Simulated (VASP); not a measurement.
# Mo in VASP: single point with PBE

Aim: the single point of Mo with PBE.

Everything below comes from runs of VASP 6.6.1. Logs are shortened: lines on timing, memory, paths and dates and some standing lists are left out, and cuts for length are marked.

### 1 The cell of the first run

The cell holds a slab with vacuum, 3 atoms: a = 3.123 Å, b = 3.123 Å, c = 21.858 Å, α = 90.00°, β = 90.00°, γ = 90.00°.

### 2 Single point, PBE

File INCAR:

```
PREC = Accurate
ENCUT = 400
EDIFF = 1E-6
ISMEAR = 1
SIGMA = 0.1
LREAL = F
LASPH = T
NELM = 120
ALGO = Normal
ISIF = 2
LWAVE = F
LCHARG = F
LDIPOL = T
IDIPOL = 3
DIPOL = 0.5 0.5 0.642
GGA = PE
NBANDS = 28
GGA_COMPAT = F
NELMDL = -8
```

File KPOINTS:

```
regular mesh
0
Gamma
  12 12 1
```

File POSCAR:

```
Mo
1.0
    3.1228099924      0.0000000000      0.0000000000
    0.0000000000      3.1228099924      0.0000000000
    0.0000000000      0.0000000000     21.8583141267
Mo
3
Direct
    0.5000000000      0.5000000000      0.5709932190
    0.0000000000      0.0000000000      0.6437600754
    0.5000000000      0.5000000000      0.7104944282
```

Potentials or basis: VASP PAW PBE potentials, release 64 (Mo_sv).

Launch:

```console
$ cat potpaw_PBE.64/Mo_sv/POTCAR > POTCAR
$ mpirun -np 1 vasp_std > vasp.out
```

OUTCAR:

```text
PREC = Accurate
   ENCUT = 400
   EDIFF = 1E-6
   ISMEAR = 1
   LREAL = F
   LASPH = T
   NELM = 120
   ISIF = 2
   GGA = PE
   NELMDL = -8

 ion  position               nearest neighbor table
   1  0.500  0.500  0.571-   2 2.72   2 2.72   2 2.72   2 2.72   3 3.05
   2  0.000  0.000  0.644-   3 2.65   3 2.65   3 2.65   3 2.65   1 2.72   1 2.72   1 2.72   1 2.72

   3  0.500  0.500  0.710-   2 2.65   2 2.65   2 2.65   2 2.65   1 3.05

  LATTYP: Found a simple tetragonal cell.
 ALAT       =     3.1228099924
 C/A-ratio  =     6.9995658333

  Lattice vectors:

 A1 = (   3.1228099924,   0.0000000000,   0.0000000000)
 A2 = (   0.0000000000,   3.1228099924,   0.0000000000)
 A3 = (   0.0000000000,   0.0000000000,  21.8583141267)

Analysis of symmetry for initial positions (statically):
=====================================================================
 Subroutine PRICEL returns:
 Original cell was already a primitive cell.

 Routine SETGRP: Setting up the symmetry group for a
 simple tetragonal supercell.

 Subroutine GETGRP returns: Found  8 space group operations
 (whereof  8 operations were pure point group operations)
 out of a pool of 16 trial point group operations.

The static configuration has the point symmetry C_4v.

Analysis of symmetry for dynamics (positions and initial velocities):
=====================================================================
 Subroutine PRICEL returns:
 Original cell was already a primitive cell.

 Routine SETGRP: Setting up the symmetry group for a
 simple tetragonal supercell.

 Subroutine GETGRP returns: Found  8 space group operations
 (whereof  8 operations were pure point group operations)
 out of a pool of 16 trial point group operations.

The dynamic configuration has the point symmetry C_4v.

 Subroutine INISYM returns: Found  8 space group operations
 (whereof  8 operations are pure point group operations),
 and found     1 'primitive' translations

----------------------------------------------------------------------------------------

                                     Primitive cell

  volume of cell :     213.1610

  direct lattice vectors                    reciprocal lattice vectors
     3.122809992  0.000000000  0.000000000     0.320224414  0.000000000  0.000000000
     0.000000000  3.122809992  0.000000000     0.000000000  0.320224414  0.000000000
     0.000000000  0.000000000 21.858314127     0.000000000  0.000000000  0.045749182

  length of vectors
     3.122809992  3.122809992 21.858314127     0.320224414  0.320224414  0.045749182

  position of ions in fractional coordinates (direct lattice)
     0.500000000  0.500000000  0.570993219
     0.000000000  0.000000000  0.643760075
     0.500000000  0.500000000  0.710494428

  ion indices of the primitive-cell ions
   primitive index   ion index
                 1           1
                 2           2
                 3           3

----------------------------------------------------------------------------------------

 KPOINTS: regular mesh

Automatic generation of k-mesh.
 Grid dimensions read from file:
 generate k-points for:   12   12    1

 Generating k-lattice:

  Cartesian coordinates                     Fractional coordinates (reciprocal lattice)
     0.026685368  0.000000000  0.000000000     0.083333333  0.000000000  0.000000000
     0.000000000  0.026685368  0.000000000     0.000000000  0.083333333  0.000000000
     0.000000000  0.000000000  0.045749182     0.000000000  0.000000000  1.000000000

  Length of vectors
     0.026685368  0.026685368  0.045749182

  Shift w.r.t. Gamma in fractional coordinates (k-lattice)
     0.000000000  0.000000000  0.000000000

 Subroutine IBZKPT returns following result:
 ===========================================

 Found     28 irreducible k-points:

 Following reciprocal coordinates:
            Coordinates               Weight
  0.000000  0.000000  0.000000      1.000000
  0.083333  0.000000  0.000000      4.000000
  0.166667  0.000000  0.000000      4.000000
  0.250000  0.000000  0.000000      4.000000
  0.333333  0.000000  0.000000      4.000000
  0.416667  0.000000  0.000000      4.000000
[... 16 lines left out ...]
  0.333333  0.333333  0.000000      4.000000
  0.416667  0.333333  0.000000      8.000000
 [... further k-points ...]
   k-points           NKPTS =     28   k-points in BZ     NKDIM =     28   number of bands    NBANDS=     28
   number of dos      NEDOS =    301   number of ions     NIONS =      3
   total plane-waves  NPLWV =  57600
   dimension x,y,z NGX =    20 NGY =   20 NGZ =  144
   dimension x,y,z NGXF=    40 NGYF=   40 NGZF=  288
   ions per type =               3
   NGX,Y,Z   is equivalent  to a cutoff of  10.65, 10.65, 10.95 a.u.
   NGXF,Y,Z  is equivalent  to a cutoff of  21.29, 21.29, 21.90 a.u.
 SYSTEM =  unknown system
   PREC   = accura    normal or accurate (medium, high low for compatibility)
   ISTART =      0    job   : 0-new  1-cont  2-samecut
   ICHARG =      2    charge: 1-file 2-atom 10-const
   ISPIN  =      1    spin polarized calculation?
   LNONCOLLINEAR =      F non collinear calculations
   LSORBIT =      F    spin-orbit coupling
   LASPH  =      T    aspherical Exc in radial PAW
   ENCUT  =  400.0 eV  29.40 Ry    5.42 a.u.   5.09  5.09 35.65*2*pi/ulx,y,z
   NELM   =    120;   NELMIN=  2; NELMDL= -8     # of ELM steps
   EDIFF  = 0.1E-05   stopping-criterion for ELM
   LREAL  =      F    real-space projection
[... 7 lines left out ...]
   TEBEG  =    0.0;   TEEND  =   0.0 temperature during run
   PSTRESS=    0.0 pullay stress
   NELECT =      42.0000    total number of electrons
   NUPDOWN=      -1.0000    fix difference up-down
   EMIN   =  10.00;   EMAX   =-10.00  energy-range for DOS
   EFERMI =   0.00;   METHOD = LEGACY
   ISMEAR =     1;   SIGMA  =   0.10  broadening in eV -4-tet -1-fermi 0-gaus
   EFERMI_NEDOS =   21; number of points for ismear=-14 and -15
   IALGO  =     38    algorithm
   IMIX   =      4    mixing-type and parameters
     AMIX     =   0.40;   BMIX     =  1.00
     AMIX_MAG =   1.60;   BMIX_MAG =  1.00
  volume/ion in A,a.u.               =      71.05       479.49
  Fermi-wavevector in a.u.,A,eV,Ry     =   0.952625  1.800200 12.347212  0.907494
  Thomas-Fermi vector in A             =   2.081205
   LORBIT       =      0    0 simple, 1 ext, 2 COOP (PROOUT), +10 PAW based schemes
   GGA     = PE    functional components
   LHFCALC =     F    Hartree Fock is set to
   AEXX    =    0.0000 exact exchange contribution
   IVDW    =     0    specifies the selected vdW correction
   LEPSILON=     F    determine dielectric tensor
   LRPA    =     F    only Hartree local field effects (RPA)
 non-spin polarized calculation
 Methfessel and Paxton  Order N= 1 SIGMA  =   0.10
  energy-cutoff  :      400.00
  volume of cell :      213.16
 maximum number of plane-waves:      3909
   NGX = 11   NGY = 11   NGZ = 71

 dipolmoment           0.000000      0.000000      0.095379 electrons x Angstroem

 number of electron      41.9999978 magnetization

 dipolmoment           0.000000      0.000000     -0.007549 electrons x Angstroem

 Free energy of the ion-electron system (eV)
  ---------------------------------------------------
  ext. energy  EPLUGINS =         0.00000000
  ---------------------------------------------------
  free energy    TOTEN  =       -28.60952063 eV

  energy without entropy =      -28.60907920  energy(sigma->0) =      -28.60937349

 E-fermi :  -0.3749     XC(G=0):  -4.0191

 val. band max:       -0.3943159197   @ k =   0.2500   0.1667   0.0000
 cond. band min:      -0.3311435126   @ k =   0.4167   0.3333   0.0000
 fundamental gap:      0.0631724071
 Fermi energy:        -0.3748867542

 k-point     1 :       0.0000    0.0000    0.0000
  band No.  band energies     occupation
      1     -61.5469      2.00000
      2     -61.3098      2.00000
      3     -61.1305      2.00000
      4     -35.7913      2.00000
      5     -35.7274      2.00000
      6     -35.7274      2.00000
[... 20 lines left out ...]
     27       2.1418      0.00000
     28       2.1476      0.00000

 k-point     2 :       0.0833    0.0000    0.0000
  band No.  band energies     occupation
      1     -61.5391      2.00000
      2     -61.3085      2.00000
      3     -61.1351      2.00000
      4     -35.8062      2.00000
      5     -35.7814      2.00000
      6     -35.7129      2.00000
[... 20 lines left out ...]
     27       1.8503      0.00000
     28       2.3753      0.00000

 k-point     3 :       0.1667    0.0000    0.0000
  band No.  band energies     occupation
      1     -61.5168      2.00000
      2     -61.3054      2.00000
      3     -61.1487      2.00000
      4     -35.9017      2.00000
      5     -35.8207      2.00000
      6     -35.6702      2.00000
[... 20 lines left out ...]
     27       1.3994     -0.00000
     28       2.3281      0.00000

 k-point     4 :       0.2500    0.0000    0.0000
  band No.  band energies     occupation
      1     -61.4824      2.00000
      2     -61.3021      2.00000
      3     -61.1700      2.00000
      4     -36.0071      2.00000
      5     -35.8740      2.00000
      6     -35.6040      2.00000
[... 20 lines left out ...]
     27       1.1864     -0.00000
     28       2.5219      0.00000

 k-point     5 :       0.3333    0.0000    0.0000
  band No.  band energies     occupation
      1     -61.4402      2.00000
      2     -61.3021      2.00000
      3     -61.1958      2.00000
      4     -36.0925      2.00000
      5     -35.9398      2.00000
      6     -35.5206      2.00000
[... 20 lines left out ...]
     27       1.5748     -0.00000
     28       2.9408      0.00000

 k-point     6 :       0.4167    0.0000    0.0000
  band No.  band energies     occupation
      1     -61.3969      2.00000
      2     -61.3110      2.00000
      3     -61.2183      2.00000
      4     -36.1472      2.00000
      5     -35.9930      2.00000
      6     -35.4958      2.00000
[... 463 lines left out ...]
      5     -35.9241      2.00000
      6     -35.8265      2.00000
[... 20 lines left out ...]
     27       2.3834      0.00000
     28       2.5792      0.00000

 k-point    22 :       0.5000    0.2500    0.0000
  band No.  band energies     occupation
      1     -61.3591      2.00000
      2     -61.3123      2.00000
      3     -61.2155      2.00000
      4     -36.1336      2.00000
      5     -35.9286      2.00000
      6     -35.8306      2.00000
[... 20 lines left out ...]
     27       2.3251      0.00000
     28       3.2869      0.00000

 k-point    23 :       0.3333    0.3333    0.0000
  band No.  band energies     occupation
      1     -61.3821      2.00000
      2     -61.2988      2.00000
      3     -61.2058      2.00000
      4     -36.0459      2.00000
      5     -36.0209      2.00000
      6     -35.7664      2.00000
[... 20 lines left out ...]
     27       1.9204      0.00000
     28       2.6466      0.00000

 k-point    24 :       0.4167    0.3333    0.0000
  band No.  band energies     occupation
      1     -61.3622      2.00000
      2     -61.3032      2.00000
      3     -61.2087      2.00000
      4     -36.1086      2.00000
      5     -36.0361      2.00000
      6     -35.7320      2.00000
[... 20 lines left out ...]
     27       2.3937      0.00000
     28       2.5750      0.00000

 [... further k-points ...]

------------------------ aborting loop because EDIFF is reached ----------------------------------------

 vacuum level on the upper side and lower side of the slab       (xc-potential included)        -0.075         0.060

  FORCE on cell =-STRESS in cart. coord.  units (eV):
  Direction    XX          YY          ZZ          XY          YZ          ZX
  --------------------------------------------------------------------------------------
  -------------------------------------------------------------------------------------
  Total       -5.5557533     -5.5557533     -1.2754493      0.0000000      0.0000000      0.0000000
  in kB      -41.7585830    -41.7585830     -9.5866304      0.0000000      0.0000000      0.0000000
  external PRESSURE =     -31.0345988 kB  Pullay stress =       0.0000000 kB

 VOLUME and BASIS-vectors are now :
 -----------------------------------------------------------------------------
  energy-cutoff  :      400.00
  volume of cell :      213.16
      direct lattice vectors                 reciprocal lattice vectors
     3.122809992  0.000000000  0.000000000     0.320224414  0.000000000  0.000000000
     0.000000000  3.122809992  0.000000000     0.000000000  0.320224414  0.000000000
     0.000000000  0.000000000 21.858314127     0.000000000  0.000000000  0.045749182

 POSITION                                       TOTAL-FORCE (eV/Angst)
 -----------------------------------------------------------------------------------
      1.56140      1.56140     12.48095         0.000000     -0.000000      0.603659
      0.00000      0.00000     14.07151         0.000000     -0.000000     -0.597978
      1.56140      1.56140     15.53021         0.000000      0.000000     -0.005681
 -----------------------------------------------------------------------------------
    total drift:                                0.000000      0.000000      0.000365

  FREE ENERGIE OF THE ION-ELECTRON SYSTEM (eV)
  ---------------------------------------------------
  free  energy   TOTEN  =       -28.6095206307 eV

  energy  without entropy=      -28.6090792019  energy(sigma->0) =      -28.60937349

 vacuum level on the upper side and lower side of the slab         3.726         3.866
```

Wall time 4.9 min (1 thread of Intel Xeon 8259CL, shared host); peak memory 0.27 GiB.

What came out:

- Free energy: -28.6095 eV
- Largest force: 0.604 eV/Å
- Band gap on the k mesh: zero (bands 21 and 22 overlap by 1.36 eV)

Forces on the atoms (eV/Å):
```
Mo   0.000  0.000  0.604
Mo   0.000  0.000 -0.598
Mo   0.000  0.000 -0.006
```

Levels at points of the mesh, in eV from the Fermi level:
```csv
k point,band 19,band 20,band 21,band 22,band 23,band 24
"(0.00, 0.00, 0.00)",-1.03,-0.76,-0.15,-0.02,0.06,0.06
"(0.50, 0.00, 0.00)",-1.43,-0.96,-0.03,0.52,1.08,1.10
"(0.50, 0.50, 0.00)",-1.88,1.11,1.11,1.42,1.56,2.22
```

The gap in the log of VASP goes by the Fermi energy; the results here count the filled bands.